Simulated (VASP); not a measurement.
# GaCuSe2 (P1) in VASP: single point with r2SCAN

Aim: the single point of GaCuSe2 with r2SCAN.

All numbers are computed with VASP 6.6.1; they aren't measurements. Logs are shortened: lines on timing, memory, paths and dates and some standing lists are left out, and cuts for length are marked.

**1. The cell of the first run**

The typed cell holds 4 atoms: a = 6.442 Å, b = 6.442 Å, c = 6.442 Å, α = 33.54°, β = 33.54°, γ = 33.54°.

**2. Single point, r2SCAN**

POSCAR

```
GaCuSe2
1.0
    1.8586133364      1.0730709102      6.0736082073
   -1.8586133364      1.0730709102      6.0736082073
    0.0000000000     -2.1461418201      6.0736082073
Cu Ga Se
1 1 2
Direct
    1.0052444516     -0.0073168827      0.0056170774
    0.5119501425      0.5062125317      0.4937305343
    0.2391004867      0.2307275778      0.2675670468
    0.7657125462      0.7660267590      0.7147197245
```

INCAR.step1

```
ALGO     = Normal         # electronic algorithm
EDIFF    = 1E-4           # SCF threshold, eV
ENCUT    = 520            # plane-wave cutoff, eV
GGA      = PE             # functional
ISMEAR   = -1             # smearing method
LASPH    = True           # aspherical terms in the spheres
LCHARG   = False          # write CHGCAR
LREAL    = False          # projectors in reciprocal space
LWAVE    = True           # write WAVECAR
NBANDS   = 26             # bands
NELM     = 100            # most SCF steps
PREC     = Accurate       # precision mode
SIGMA    = 0.069          # smearing width, eV
```

INCAR.step2

```
ALGO     = Normal         # electronic algorithm
EDIFF    = 1E-6           # SCF threshold, eV
ENCUT    = 520            # plane-wave cutoff, eV
ISIF     = 2              # what is computed and relaxed
ISMEAR   = -1             # smearing method
ISTART   = 1            
LASPH    = True           # aspherical terms in the spheres
LCHARG   = False          # write CHGCAR
LMIXTAU  = True         
LREAL    = False          # projectors in reciprocal space
LWAVE    = False          # write WAVECAR
METAGGA  = R2SCAN         # meta-GGA
NBANDS   = 26             # bands
NELM     = 100            # most SCF steps
PREC     = Accurate       # precision mode
SIGMA    = 0.069          # smearing width, eV
```

KPOINTS

```
k-points
0
Gamma
  4 4 4
```

Potentials or basis: VASP PAW PBE potentials, release 64 (Cu, Ga_d, Se).

The run is started by

```console
cat potpaw_PBE.64/Cu/POTCAR potpaw_PBE.64/Ga_d/POTCAR potpaw_PBE.64/Se/POTCAR > POTCAR
cp INCAR.step1 INCAR
mpirun -np 1 vasp_std > vasp.out
cp INCAR.step2 INCAR
mpirun -np 1 vasp_std > vasp.out
```

OUTCAR:

```text
EDIFF = 1E-6
   ENCUT = 520
   ISIF = 2
   ISMEAR = -1
   ISTART = 1
   LASPH = True
   LREAL = False
   METAGGA = R2SCAN
   NELM = 100
   PREC = Accurate

 ion  position               nearest neighbor table
   1  0.005  0.993  0.006-   4 2.50   4 2.64   3 2.64   4 2.67   3 2.70   3 2.71
   2  0.512  0.506  0.494-   3 2.50   3 2.51   3 2.63   4 2.65   4 2.66   4 2.75
   3  0.239  0.231  0.268-   2 2.50   2 2.51   2 2.63   1 2.64   1 2.70   1 2.71
   4  0.766  0.766  0.715-   1 2.50   1 2.64   2 2.65   2 2.66   1 2.67   2 2.75

  LATTYP: Found a trigonal (rhomboedric) cell.
 ALAT       =     6.4416334395
 COS(alpha) =     0.8334992943

  Lattice vectors:

 A1 = (   1.8586133364,   1.0730709102,   6.0736082073)
 A2 = (  -1.8586133364,   1.0730709102,   6.0736082073)
 A3 = (   0.0000000000,  -2.1461418201,   6.0736082073)

Analysis of symmetry for initial positions (statically):
=====================================================================
 Subroutine PRICEL returns:
 Original cell was already a primitive cell.

 Routine SETGRP: Setting up the symmetry group for a
 trigonal (rhombohedral) supercell.

 Subroutine GETGRP returns: Found  1 space group operations
 (whereof  1 operations were pure point group operations)
 out of a pool of 12 trial point group operations.

The static configuration has the point symmetry C_1 .

Analysis of symmetry for dynamics (positions and initial velocities):
=====================================================================
 Subroutine PRICEL returns:
 Original cell was already a primitive cell.

 Routine SETGRP: Setting up the symmetry group for a
 trigonal (rhombohedral) supercell.

 Subroutine GETGRP returns: Found  1 space group operations
 (whereof  1 operations were pure point group operations)
 out of a pool of 12 trial point group operations.

The dynamic configuration has the point symmetry C_1 .

 Subroutine INISYM returns: Found  1 space group operations
 (whereof  1 operations are pure point group operations),
 and found     1 'primitive' translations

----------------------------------------------------------------------------------------

                                     Primitive cell

  volume of cell :      72.6801

  direct lattice vectors                    reciprocal lattice vectors
     1.858613336  1.073070910  6.073608207     0.269017762  0.155317477  0.054882258
    -1.858613336  1.073070910  6.073608207    -0.269017762  0.155317477  0.054882258
[... 82 lines left out ...]
   ICHARG =      0    charge: 1-file 2-atom 10-const
   ISPIN  =      1    spin polarized calculation?
   LNONCOLLINEAR =      F non collinear calculations
   LSORBIT =      F    spin-orbit coupling
   LASPH  =      T    aspherical Exc in radial PAW
   ENCUT  =  520.0 eV  38.22 Ry    6.18 a.u.  11.98 11.98 11.98*2*pi/ulx,y,z
   NELM   =    100;   NELMIN=  2; NELMDL=  0     # of ELM steps
   EDIFF  = 0.1E-05   stopping-criterion for ELM
   LREAL  =      F    real-space projection
   EDIFFG = 0.1E-04   stopping-criterion for IOM
   NSW    =      0    number of steps for IOM
   IBRION =     -1    ionic relax: 0-MD 1-quasi-New 2-CG
   NFREE  =      0    steps in history (QN), initial steepest desc. (CG)
   ISIF   =      2    stress and relaxation
   ISYM   =      2    0-nonsym 1-usesym 2-fastsym
   POTIM  = 0.5000    time-step for ionic-motion
   TEBEG  =    0.0;   TEEND  =   0.0 temperature during run
   PSTRESS=    0.0 pullay stress
   NELECT =      36.0000    total number of electrons
   NUPDOWN=      -1.0000    fix difference up-down
   EMIN   =  10.00;   EMAX   =-10.00  energy-range for DOS
   EFERMI =   0.00;   METHOD = LEGACY
   ISMEAR =    -1;   SIGMA  =   0.07  broadening in eV -4-tet -1-fermi 0-gaus
   EFERMI_NEDOS =   21; number of points for ismear=-14 and -15
   IALGO  =     38    algorithm
   IMIX   =      4    mixing-type and parameters
     AMIX     =   0.40;   BMIX     =  1.00
     AMIX_MAG =   1.60;   BMIX_MAG =  1.00
  volume/ion in A,a.u.               =      18.17       122.62
  Fermi-wavevector in a.u.,A,eV,Ry     =   1.295300  2.447763 22.827897  1.677803
  Thomas-Fermi vector in A             =   2.426829
   LORBIT       =      0    0 simple, 1 ext, 2 COOP (PROOUT), +10 PAW based schemes
   METAGGA = R2SCAN    functional components
   LHFCALC =     F    Hartree Fock is set to
   AEXX    =    0.0000 exact exchange contribution
   IVDW    =     0    specifies the selected vdW correction
   LEPSILON=     F    determine dielectric tensor
   LRPA    =     F    only Hartree local field effects (RPA)
 non-spin polarized calculation
  energy-cutoff  :      520.00
  volume of cell :       72.68
 maximum number of plane-waves:      1975
   NGX = 23   NGY = 23   NGZ = 23

 number of electron      36.0000007 magnetization

 Free energy of the ion-electron system (eV)
  ---------------------------------------------------
  ext. energy  EPLUGINS =         0.00000000
  ---------------------------------------------------
  free energy    TOTEN  =       -52.01209358 eV

  energy without entropy =      -51.98176797  energy(sigma->0) =      -51.99693077

 E-fermi :   5.3879     XC(G=0): -11.4320

 val. band max:        5.3860883788   @ k =   0.5000  -0.2500   0.5000
 cond. band min:       5.3951826051   @ k =   0.0000   0.5000   0.5000
 fundamental gap:      0.0090942263
 Fermi energy:         5.3878853723

 k-point     1 :       0.0000    0.0000    0.0000
  band No.  band energies     occupation
      1     -10.3261      2.00000
      2     -10.2628      2.00000
      3     -10.2308      2.00000
      4     -10.1921      2.00000
      5     -10.1818      2.00000
      6     -10.0353      2.00000
[... 685 lines left out ...]
     25      13.4278      0.00000
     26      14.9253      0.00000

 [... further k-points ...]
[... 5 lines left out ...]
  --------------------------------------------------------------------------------------
  -------------------------------------------------------------------------------------
  Total        0.8843067      0.4806802      0.7405350     -0.0305011      0.5575352     -0.0213375
  in kB       19.4938679     10.5962288     16.3245296     -0.6723733     12.2904379     -0.4703695
  external PRESSURE =      15.4715421 kB  Pullay stress =       0.0000000 kB

 VOLUME and BASIS-vectors are now :
 -----------------------------------------------------------------------------
  energy-cutoff  :      520.00
  volume of cell :       72.68
      direct lattice vectors                 reciprocal lattice vectors
     1.858613336  1.073070910  6.073608207     0.269017762  0.155317477  0.054882258
    -1.858613336  1.073070910  6.073608207    -0.269017762  0.155317477  0.054882258
     0.000000000 -2.146141820  6.073608207     0.000000000 -0.310634954  0.054882258

 POSITION                                       TOTAL-FORCE (eV/Angst)
 -----------------------------------------------------------------------------------
     -1.83527      1.05879      6.09514        -0.009877      0.139040      0.101676
      0.01066      0.03295      9.18265         0.026478     -0.249104     -0.784626
      0.01556     -0.07008      4.47865        -0.011084      0.218452      0.801190
     -0.00058      0.10978     13.64411        -0.005517     -0.108387     -0.118241
 -----------------------------------------------------------------------------------
    total drift:                               -0.000132      0.000228      0.000861

  FREE ENERGIE OF THE ION-ELECTRON SYSTEM (eV)
  ---------------------------------------------------
  free  energy   TOTEN  =       -52.0120935804 eV

  energy  without entropy=      -51.9817679658  energy(sigma->0) =      -51.99693077
```

OUTCAR.step1:

```text
EDIFF = 1E-4
   ENCUT = 520
   GGA = PE
   ISMEAR = -1
   LASPH = True
   LREAL = False
[... 923 lines left out ...]
      0.01066      0.03295      9.18265         0.025095     -0.249500     -0.779063
      0.01556     -0.07008      4.47865        -0.008196      0.221753      0.952715
     -0.00058      0.10978     13.64411        -0.005242     -0.119017     -0.255223
 -----------------------------------------------------------------------------------
    total drift:                                0.000188     -0.000627     -0.000338

  FREE ENERGIE OF THE ION-ELECTRON SYSTEM (eV)
  ---------------------------------------------------
  free  energy   TOTEN  =       -14.4303886562 eV

  energy  without entropy=      -14.3976218158  energy(sigma->0) =      -14.41400524
```

Wall time 5.2 min (1 thread of Intel Xeon 6975P-C (Granite Rapids), shared host); peak memory 0.39 GiB.

Results:

```yaml
Free_energy: -52.0121 eV
Pressure: 1.5 GPa
Largest_force: 0.831 eV/Å
Band_gap_on_the_k_mesh: zero (bands 18 and 19 overlap by 0.53 eV)
```

Forces in eV/Å, atoms in the order of the input:
```
Cu  -0.010  0.139  0.102
Ga   0.026 -0.249 -0.785
Se  -0.011  0.218  0.801
Se  -0.006 -0.108 -0.118
```

Caveat: the k points lie up to 0.50 Å⁻¹ apart, too coarse for converged energies and pressures of a metal; the atoms stand as in a frame of molecular dynamics; the PAW data sets were made with another functional, which shifts forces and pressure a little.
